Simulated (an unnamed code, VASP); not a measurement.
# Si3N4 in VASP and in the unnamed code

```xyz
42
Lattice="11.4951 6.6367 0.0000 -11.4951 6.6367 0.0000 0.0000 0.0000 2.9261" Properties=species:S:1:pos:R:3 pbc="T T T"
Si   -9.0535    5.4752    2.1946
Si   -1.3901    5.4752    2.1946
Si    6.2733    5.4752    2.1946
Si    2.2267    1.5337    0.7315
Si   -1.6050    8.1704    0.7315
Si    6.0584    8.1704    0.7315
Si   -3.6168    3.9415    0.7315
Si    4.0466    3.9415    0.7315
Si    0.2149   10.5781    0.7315
Si   -0.2149    2.6952    2.1946
Si   -4.0466    9.3319    2.1946
Si    3.6168    9.3319    2.1946
Si   -6.0584    5.1030    2.1946
Si    1.6050    5.1030    2.1946
Si   -2.2267   11.7396    2.1946
Si   -6.2733    7.7982    0.7315
Si    1.3901    7.7982    0.7315
Si    9.0535    7.7982    0.7315
N    -7.6634    4.4245    2.1946
N     0.0000    4.4245    2.1946
N     7.6634    4.4245    2.1946
N    -3.8317    2.2122    0.7315
N     3.8317    2.2122    0.7315
N     0.0000    8.8489    0.7315
N    -2.8034    4.4465    2.1946
N     4.8600    4.4465    2.1946
N     1.0283   11.0832    2.1946
N    -9.0842    6.4321    0.7315
N    -1.4208    6.4321    0.7315
N     6.2425    6.4321    0.7315
N    -5.2143    4.6511    0.7315
N     2.4491    4.6511    0.7315
N    -1.3826   11.2878    0.7315
N     1.3826    1.9856    2.1946
N    -2.4491    8.6223    2.1946
N     5.2143    8.6223    2.1946
N    -1.0283    2.1901    0.7315
N    -4.8600    8.8268    0.7315
N     2.8034    8.8268    0.7315
N    -6.2425    6.8413    2.1946
N     1.4208    6.8413    2.1946
N     9.0842    6.8413    2.1946
```

Alike in both runs: functional PBE; k mesh 1 × 1 × 4; no spin polarisation.

The unnamed code relaxed the structure, and its values are those at the end. VASP's run is a single point on that final structure, the one shown.

```csv
,VASP,unnamed code
version,VASP 6.6.1,unnamed code
potentials or method,"VASP PAW PBE potentials, release 64 (Si, N)",plane-wave PAW DFT
plane-wave cutoff (eV),600,420
occupations,"gaussian, width 0.01 eV",fixed
valence electrons in the cell,192,192
```

```tsv
	VASP	unnamed code	unnamed code less VASP
gap on the k mesh at the Fermi level (eV)	4.31	4.32	+0.009
rms of the force components (eV/Å)	0.009	0.010	+0.0010
```

The k mesh is coarse, so the values compare programs but aren't converged.

Run times:

|  | VASP | unnamed code |
| --- | --- | --- |
| wall time | not given | 7.2 s |
| run on | 1 core | 8 threads |
| processor | virtual AMD Turin | AMD EPYC 7R43 (Zen 3) |
| launch command | `mpirun -np 1 vasp_std > vasp.out` | `dft run input.yaml --threads 8 --pin off --max-ram 19783MiB --backend cpu --events-out ev --progress --plain --runs-dir out` |

Each time is that of a single run on a shared host, so it is rough. The unnamed code's time covers its whole relaxation, of 2 steps. The unnamed code was a development build.
